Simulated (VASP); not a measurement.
A run of VASP 6.6.1:

INCAR

```
SYSTEM = SiO2
PREC = Accurate
ENCUT = 520
EDIFF = 1E-6
ISMEAR = 0
SIGMA = 0.02
LREAL = .FALSE.
LASPH = .TRUE.
NELM = 60
ALGO = Normal
ISIF = 2
LWAVE = .FALSE.
LCHARG = .TRUE.
GGA = PE
LELF = .TRUE.
LVHAR = .TRUE.
NBANDS = 44
```

The input KPOINTS:

```
regular mesh
0
G
  6 6 6
  0 0 0
```

POSCAR

```
SiO2
1.0
    0.0000000000      4.5504880954      7.2675998802
    2.2784212268      0.0000000000      7.2675998802
    2.2784212268      4.5504880954      0.0000000000
Si O
4 8
Direct
    0.5613490632      0.5613490632      0.9386509368
    0.3113490632      0.3113490632      0.6886509368
    0.6886509368      0.6886509368      0.3113490632
    0.9386509368      0.9386509368      0.5613490632
    0.6250000000      0.1250000000      0.6250000000
    0.6250000000      0.6250000000      0.1250000000
    0.6250000000      0.6250000000      0.6250000000
    0.1250000000      0.6250000000      0.6250000000
    0.1726202285      0.8273797715      0.1726202285
    0.8273797715      0.1726202285      0.8273797715
    0.4226202285      0.0773797715      0.4226202285
    0.0773797715      0.4226202285      0.0773797715
```

Potentials or basis: VASP PAW PBE potentials, release 64 (Si, O).

Command:

```bash
$ cat potpaw_PBE.64/Si/POTCAR potpaw_PBE.64/O/POTCAR > POTCAR
$ mpirun -np 1 vasp_std > vasp.out
```

Hardware: 1 thread of Intel Xeon 8259CL, on a shared host.

Task: How long does it take, and how much memory?

Result: It took 9.5 min on 1 thread of Intel Xeon 8259CL, with other jobs on the host, peak memory 0.5 GiB. Counts: scf iterations 15, k points 46.
